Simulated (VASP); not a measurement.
Write the native input for VASP 6.6.1 that does the following.

```
Task                   : single point
Functional             : PBE
Potentials or basis    : VASP PAW PBE potentials, release 64 (Pb_d, S)
Cutoff                 : 520 eV
k mesh                 : 12 × 12 × 12
Occupations            : gaussian, width 0.02 eV
Spin                   : no spin polarisation
Dipole correction      : no
Further INCAR settings : ALGO = Normal; EDIFF = 1e-07; NBANDS = 17
```

The structure of PbS lies in POSCAR:

```
PbS
1.0
   -2.1240616417      2.1240616417      3.0043599809
    2.1240616417     -2.1240616417      3.0043599809
    2.1240616417      2.1240616417     -3.0043599809
Pb S
1 1
Direct
    0.5000000000      0.5000000000      0.0000000000
    0.0000000000      0.0000000000      0.0000000000
```

The cell was generated, and may not be a known phase.

These files were run (other wordings do the same):

INCAR

```
PREC     = Accurate       # precision mode
ENCUT    = 520            # plane-wave cutoff, eV
EDIFF    = 1E-7           # SCF threshold, eV
ISMEAR   = 0              # smearing method
SIGMA    = 0.02           # smearing width, eV
LREAL    = False          # projectors in reciprocal space
LASPH    = True           # aspherical terms in the spheres
NELM     = 60             # most SCF steps
ALGO     = Normal         # electronic algorithm
ISIF     = 2              # what is computed and relaxed
LWAVE    = False          # write WAVECAR
LCHARG   = False          # write CHGCAR
GGA      = PE             # functional
NBANDS   = 17             # bands
```

KPOINTS

```
regular mesh
0
Gamma
  12 12 12
```

Potentials or basis: VASP PAW PBE potentials, release 64 (Pb_d, S).

The run is started by

```sh
$ cat potpaw_PBE.64/Pb_d/POTCAR potpaw_PBE.64/S/POTCAR > POTCAR
$ mpirun -np 1 vasp_std > vasp.out
```

Results of the run:

- Pressure: 0.0 GPa
- Band gap on the k mesh: 0.50 eV

Caveat: spin-orbit coupling is left out, which moves the levels of the heavy elements.

Wall time 75 s on 1 thread of Intel(R) Xeon(R) Platinum 8259CL CPU @ 2.50GHz (Skylake/Cascade Lake), on a shared host, peak memory 0.28 GiB.
